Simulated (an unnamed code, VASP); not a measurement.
**One calculation of Cr, two programs**

File INCAR:

```
SYSTEM = Cr
ALGO = Fast ; EDIFF = 1E-7
ENCUT = 520 ; GGA = PE
ISIF = 2 ; ISMEAR = 0
LASPH = .TRUE. ; LCHARG = .FALSE.
LREAL = .FALSE. ; LWAVE = .FALSE.
NBANDS = 12 ; NELM = 100
PREC = Accurate ; SIGMA = 0.15
```

Contents of KPOINTS:

```
k-points
0
G
  24 24 24
  0 0 0
```

Contents of POSCAR:

```
Cr
1.0
   -1.4419500000      1.4599743750      1.4599743750
    1.4419500000     -1.4239256250      1.4239256250
    1.4419500000      1.4239256250     -1.4239256250
Cr
1
Direct
    0.0000000000      0.0000000000      0.0000000000
```

Input for the unnamed code:

```yaml
crystal:
  lattice:
    - [-1.44195, 1.459974375, 1.459974375]
    - [1.44195, -1.423925625, 1.423925625]
    - [1.44195, 1.423925625, -1.423925625]
  atoms:
    - { symbol: Cr, position: [0.0, 0.0, 0.0] }
basis:
  ecutwfc: 420
kpoints:
  mp_grid: { grid: [24, 24, 24] }
hamiltonian:
  xc: pbe
scf:
  occupations: { method: gaussian, width: 0.15 }
output:
  forces: true
  stress: true
  eigenvalues: true
```

Change from the starting cell: strain +0.0250 x Voigt [0, 0, 0, 1, 0, 0], atoms carried along.

Alike in both runs: task single point; functional PBE; k mesh 24 × 24 × 24; occupations gaussian, width 0.15 eV; no spin polarisation.

|  | VASP | unnamed code |
| --- | --- | --- |
| version | VASP 6.6.1 | unnamed code |
| potentials or method | VASP PAW PBE potentials, release 64 (Cr_pv) | scalar-relativistic, plane waves, PAW |
| plane-wave cutoff (eV) | 520 | 420 |
| valence electrons in the cell | 12 | 14 |

```csv
,VASP,unnamed code,unnamed code less VASP
gap on the k mesh at the Fermi level (eV),none,none,-
pressure (GPa),-9.2,-8.8,+0.41
"traceless stress, the component that is largest in VASP (GPa)",-2.22,-2.27,-0.053
```

A gap of «none» marks a metal or a gap that the smearing closes. The functional is the same, so the differences come from potentials, cutoffs and numerics. VASP's potentials hold 12 valence electrons a cell and the unnamed code's 14, so a difference there can come from the potentials and not from the codes.

Run times:

- unnamed code: 12 s of wall time on 1 thread of an Arm Neoverse V2, started by `dft run input.yaml --threads 1 --pin off --max-ram 2560MiB --backend cpu --events-out ev --progress --plain --runs-dir out`.

Each time is that of a single run on a shared host, so it is rough. A run may also have computed things that aren't shown. The unnamed code was a development build. These times show the scale of the cost.
